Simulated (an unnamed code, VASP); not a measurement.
**CoGe3 in VASP and in the unnamed code**

POSCAR

```
CoGe3
1.0
    3.9257872121      0.0000000000      0.0000000000
    0.0000000000      3.9257872121      0.0000000000
    0.0000000000      0.0000000000      7.8515744242
Ge Co
6 2
Direct
    1.0000000000      0.5000000000      0.2500000000
    0.5000000000      1.0000000000      0.2500000000
    0.5000000000      0.5000000000      0.0000000000
    1.0000000000      0.5000000000      0.7500000000
    0.5000000000      1.0000000000      0.7500000000
    0.5000000000      0.5000000000      0.5000000000
    1.0000000000      0.0000000000      0.0000000000
    1.0000000000      0.0000000000      0.5000000000
```

INCAR.step1

```
ALGO = Normal
EDIFF = 1E-4
ENCUT = 520
GGA = PE
ISMEAR = 0
ISPIN = 2
KPAR = 4
LASPH = True
LCHARG = False
LMAXMIX = 4
LREAL = False
LWAVE = True
MAGMOM = 0 0 0 0 0 0 2 -2
NBANDS = 65
NELM = 150
PREC = Accurate
SIGMA = 0.1
```

The input INCAR.step2:

```
ALGO = Normal
EDIFF = 1E-7
ENCUT = 520
ISIF = 2
ISMEAR = 0
ISPIN = 2
ISTART = 1
KPAR = 4
LASPH = True
LCHARG = True
LMAXMIX = 4
LMIXTAU = True
LORBIT = 11
LREAL = False
LVHAR = True
LWAVE = False
MAGMOM = 0 0 0 0 0 0 2 -2
METAGGA = R2SCAN
NBANDS = 65
NELM = 150
PREC = Accurate
SIGMA = 0.1
```

Contents of KPOINTS:

```
k-points
0
Gamma
  10 10 5
```

Input for the unnamed code:

```yaml
crystal:
  lattice:
    - [3.9257872121, 0.0, 0.0]
    - [0.0, 3.9257872121, 0.0]
    - [0.0, 0.0, 7.8515744242]
  atoms:
    - { symbol: Ge, position: [1.0, 0.5, 0.25] }
    - { symbol: Ge, position: [0.5, 1.0, 0.25] }
    - { symbol: Ge, position: [0.5, 0.5, 0.0] }
    - { symbol: Co, position: [1.0, 0.0, 0.0], spin: 2.0 }
    - { symbol: Ge, position: [1.0, 0.5, 0.75] }
    - { symbol: Ge, position: [0.5, 1.0, 0.75] }
    - { symbol: Ge, position: [0.5, 0.5, 0.5] }
    - { symbol: Co, position: [1.0, 0.0, 0.5], spin: -2.0 }
basis:
  ecutwfc: 500
kpoints:
  mp_grid: { grid: [10, 10, 5] }
hamiltonian:
  xc: r2scan
scf:
  occupations: { method: gaussian, width: 0.1 }
  lower_state_search: "off"
output:
  forces: true
  stress: true
  eigenvalues: true
  populations: true
magnetization:
  spin_polarized: true
```

Alike in both runs: task single point; functional r2SCAN; k mesh 10 × 10 × 5; occupations gaussian, width 0.1 eV; collinear spin.

|  | VASP | unnamed code |
| --- | --- | --- |
| version | VASP 6.6.1 | unnamed code |
| potentials or method | VASP PAW PBE potentials, release 64 (Ge_d, Co) | scalar-relativistic, plane waves, PAW |
| plane-wave cutoff (eV) | 520 | 500 |
| valence electrons in the cell | 102 | 118 |

```tsv
	VASP	unnamed code	unnamed code less VASP
gap on the k mesh at the Fermi level (eV)	none	none	-
pressure (GPa)	5.4	5.6	+0.25
net moment per atom (μB)	0.00	0.00	0.000
size of the moment on the site where the two differ most (μB)	1.65	1.68	+0.032
```

VASP's potentials were made for PBE, not for r2SCAN. Site moments also hang on the region over which each program counts them. A gap of «none» marks a metal or a gap that the smearing closes. The functional is the same, so the differences come from potentials, cutoffs and numerics. VASP's potentials hold 102 valence electrons a cell and the unnamed code's 118, so a difference there can come from the potentials and not from the codes. The unnamed code's warnings: stability check not made.

Cost of the runs:

- unnamed code: 236 s of wall time on 1 thread of an Intel Xeon Platinum 8259CL (Skylake/Cascade Lake), started by `dft run input.yaml --threads 1 --pin off --max-ram 2560MiB --backend cpu --events-out ev --progress --plain --runs-dir out`.

Each run was timed once on a host shared with other jobs, which can slow it. A run may also have computed things that aren't shown. The unnamed code was a development build. These times show the scale of the cost.
